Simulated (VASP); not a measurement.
Wanted: the native input for a VASP 6.6.1 run.

| Item | Value |
| --- | --- |
| Task | single point |
| Functional | PBE |
| Potentials or basis | VASP PAW PBE potentials, release 64 (Re) |
| Cutoff | 520 eV |
| k mesh | 18 × 18 × 10 |
| Occupations | gaussian, width 0.15 eV |
| Spin | no spin polarisation |
| Dipole correction | no |
| Further INCAR settings | ALGO = Fast; EDIFF = 1e-07; NBANDS = 14 |

The structure of Re lies in POSCAR:

```
Re
1.0
    2.9136000000      0.0000000000      0.0000000000
   -1.4568000000      2.5232516165      0.0000000000
    0.0000000000      0.0000000000      3.9461000000
Re
2
Direct
    0.3333333333      0.6666666667      0.2500000000
    0.6666666667      0.3333333333      0.7500000000
```

These files were run (other wordings do the same):

INCAR

```
PREC = Accurate
ENCUT = 520
EDIFF = 1E-7
ISMEAR = 0
SIGMA = 0.15
LREAL = F
LASPH = T
NELM = 100
ALGO = Fast
ISIF = 2
LWAVE = F
LCHARG = F
GGA = PE
NBANDS = 14
```

KPOINTS

```
Automatic mesh
0
Gamma
  18 18 10
```

Potentials or basis: VASP PAW PBE potentials, release 64 (Re).

Command:

```sh
$ cat potpaw_PBE.64/Re/POTCAR > POTCAR
$ mpirun -np 1 vasp_std > vasp.out
```

Results of the run:

The pressure is 21.7 GPa and the band gap on the k mesh is zero (bands 7 and 8 overlap by 2.97 eV).

Caveat: the stress differs along the axes, from 3 to 60 GPa; spin-orbit coupling is left out, which moves the levels of the heavy elements.

Run time: 40 s on 1 thread of Intel(R) Xeon(R) 6975P-C (Granite Rapids), with other jobs on the host, peak memory 0.2 GiB.
